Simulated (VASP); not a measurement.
Input of a VASP 6.6.1 run:

The input POSCAR:

```
ZrO2
1.0
    0.0000000000      2.5701607216      2.5701607216
    2.5701607216      0.0000000000      2.5701607216
    2.5701607216      2.5701607216      0.0000000000
Zr O
1 2
Direct
    0.0000000000      0.0000000000      0.0000000000
    0.2500000000      0.2500000000      0.2500000000
    0.7500000000      0.7500000000      0.7500000000
```

INCAR.step1

```
ALGO     = Normal         # electronic algorithm
EDIFF    = 1E-5           # SCF threshold, eV
ENCUT    = 660            # plane-wave cutoff, eV
GGA      = PE             # functional
GGA_COMPAT= F            
ISMEAR   = 0              # smearing method
LASPH    = T              # aspherical terms in the spheres
LCHARG   = F              # write CHGCAR
LMAXMIX  = 4              # l up to which the mixer works
LREAL    = F              # projectors in reciprocal space
LSORBIT  = T              # spin-orbit coupling
LWAVE    = T              # write WAVECAR
MAGMOM   = 0 0 0 0 0 0 0 0 0 # initial moments
NBANDS   = 37             # bands
NELM     = 200            # most SCF steps
PREC     = Accurate       # precision mode
SIGMA    = 0.01           # smearing width, eV
```

Contents of INCAR.step2:

```
ALGO     = Normal         # electronic algorithm
EDIFF    = 1E-6           # SCF threshold, eV
ENCUT    = 660            # plane-wave cutoff, eV
GGA_COMPAT= F            
ISIF     = 2              # what is computed and relaxed
ISMEAR   = 0              # smearing method
ISTART   = 1            
LASPH    = T              # aspherical terms in the spheres
LCHARG   = T              # write CHGCAR
LMAXMIX  = 4              # l up to which the mixer works
LMIXTAU  = T            
LORBIT   = 11             # projections on sites
LORBMOM  = T            
LREAL    = F              # projectors in reciprocal space
LSORBIT  = T              # spin-orbit coupling
LVHAR    = T            
LWAVE    = F              # write WAVECAR
MAGMOM   = 0 0 0 0 0 0 0 0 0 # initial moments
METAGGA  = R2SCAN         # meta-GGA
NBANDS   = 37             # bands
NELM     = 200            # most SCF steps
PREC     = Accurate       # precision mode
SIGMA    = 0.01           # smearing width, eV
```

Contents of KPOINTS:

```
k-points
0
Gamma
  8 8 8
```

Potentials or basis: VASP PAW PBE potentials, release 64 (Zr_sv, O).

Run with:

```console
$ cat potpaw_PBE.64/Zr_sv/POTCAR potpaw_PBE.64/O/POTCAR > POTCAR
$ cp INCAR.step1 INCAR
$ mpirun -np 1 vasp_ncl > vasp.out
$ cp INCAR.step2 INCAR
$ mpirun -np 1 vasp_ncl > vasp.out
```

(1) What does it give for the pressure?

(2) Predict the net moment.

## Answers

(1) -7.2 GPa.

(2) 0.00 μB per cell.

Caveat: the cell differs from its parent crystal (strain +1.0%); the cell stands under tension; the PAW data sets were made with another functional, which shifts forces and pressure a little.

Cost: the r2SCAN single point with spin-orbit coupling behind this (3 atoms in its input) took 20 min of wall time on one MPI rank of virtual AMD Turin. The host was shared with other jobs.
